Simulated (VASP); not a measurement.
Wanted: the native input for a VASP 6.6.1 run.

| Quantity | Value |
| --- | --- |
| Task | single point |
| Functional | PBE |
| Dispersion | D3(BJ) |
| Potentials or basis | VASP PAW PBE potentials, release 64 (Mg, O) |
| Cutoff | 520 eV |
| k mesh | 9 × 9 × 1 |
| Occupations | gaussian, width 0.05 eV |
| Spin | no spin polarisation |
| Dipole correction | yes |
| Further INCAR settings | ALGO = Normal; EDIFF = 1e-06; NBANDS = 16; NELMDL = -8 |

The structure of MgO lies in POSCAR:

```
MgO
1.0
    3.2942177689      0.0000000000      0.0000000000
   -1.6471088845      2.8528762735      0.0000000000
    0.0000000000      0.0000000000     17.5000000000
Mg O
2 2
Direct
    0.3333333333      0.6666666667      0.2571428571
    0.3333333333      1.1666666667      0.4771428571
    0.6666666667      0.3333333333      0.2571428571
    0.0000000000      1.5000000000      0.4771428571
```

This cell differs from its parent crystal: layers slid over each other.

One way to write it, as run:

INCAR

```
SYSTEM = MgO
PREC = Accurate
ENCUT = 520
EDIFF = 1E-6
ISMEAR = 0
SIGMA = 0.05
LREAL = .FALSE.
LASPH = .TRUE.
NELM = 120
ALGO = Normal
ISIF = 2
LWAVE = .FALSE.
LCHARG = .FALSE.
LDIPOL = .TRUE.
IDIPOL = 3
DIPOL = 0.5 0.5 0.367
GGA = PE
IVDW = 12
NBANDS = 16
GGA_COMPAT = .FALSE.
NELMDL = -8
```

KPOINTS

```
regular mesh
0
G
  9 9 1
  0 0 0
```

Potentials or basis: VASP PAW PBE potentials, release 64 (Mg, O).

Launch:

```bash
$ cat potpaw_PBE.64/Mg/POTCAR potpaw_PBE.64/O/POTCAR > POTCAR
$ mpirun -np 1 vasp_std > vasp.out
```

Results of the run:

```yaml
Largest_force: 0.125 eV/Å
Band_gap_on_the_k_mesh: 2.93 eV (least direct gap 3.33 eV)
Dispersion_energy_per_atom: -0.111 eV
```

Caveat: the cell differs from its parent crystal (layers slid over each other).

It used 150 s of CPU time on 1 thread of Intel Xeon 8481C, with other jobs on the host.
